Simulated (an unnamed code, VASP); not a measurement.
## TaC6N in VASP and in the unnamed code

```
CELL_PARAMETERS angstrom
2.58791 0.00000 0.00000
1.29396 2.24248 0.00000
0.51250 1.00950 34.34636
ATOMIC_POSITIONS crystal
Ta 0.16306 0.66287 0.04049
Ta 0.82540 0.40924 0.95896
C 0.99381 0.01741 0.43748
C 0.32728 0.35062 0.43747
C 0.33572 0.31595 0.30956
C 0.66913 0.64915 0.30955
C 0.99935 0.97286 0.56415
C 0.66595 0.63959 0.56416
C 0.67025 0.64493 0.69067
C 0.33684 0.31169 0.69067
C 0.99853 0.97869 0.82051
C 0.66513 0.64543 0.82049
C 0.02171 0.98702 0.17821
C 0.35510 0.32033 0.17822
N 0.82327 0.31194 0.07757
N 0.14947 0.78227 0.92184
```

Change from the starting cell: the structure that the rattled cell fell into.

Alike in both runs: task single point; functional PBE; k mesh 8 × 8 × 1; occupations gaussian, width 0.1 eV; no spin polarisation.

```csv
,VASP,unnamed code
version,VASP 6.6.1,unnamed code
potentials or method,"VASP PAW PBE potentials, release 64 (Ta_pv, C, N)","scalar-relativistic, plane waves, PAW"
plane-wave cutoff (eV),600,420
valence electrons in the cell,80,84
```

```csv
,VASP,unnamed code,unnamed code less VASP
gap on the k mesh at the Fermi level (eV),none,none,-
pressure (GPa),0.4,0.0,-0.42
"traceless stress, the component that is largest in VASP (GPa)",-0.32,-0.12,+0.196
rms of the force components (eV/Å),0.046,0.016,-0.0293
```

Atom by atom the forces differ by 0.054 eV/Å (rms over components). A gap of «none» marks a metal or a gap that the smearing closes. VASP's potentials hold 80 valence electrons a cell and the unnamed code's 84, so a difference there can come from the potentials and not from the codes.

Spin-orbit coupling is off throughout.

How long it took:

|  | VASP | unnamed code |
| --- | --- | --- |
| wall time | not given | 15 s |
| run on | 1 core | 4 threads |
| processor | virtual AMD Turin | Intel Xeon Platinum 8488C (Sapphire Rapids) |
| launch command | `mpirun -np 1 vasp_std > vasp.out` | `dft run input.yaml --threads 4 --pin off --max-ram 10240MiB --backend cpu --events-out ev --progress --plain --runs-dir out` |

Each time is that of a single run on a host shared with other jobs, which can slow it. A time includes anything else that the run computed. The unnamed code was a development build.
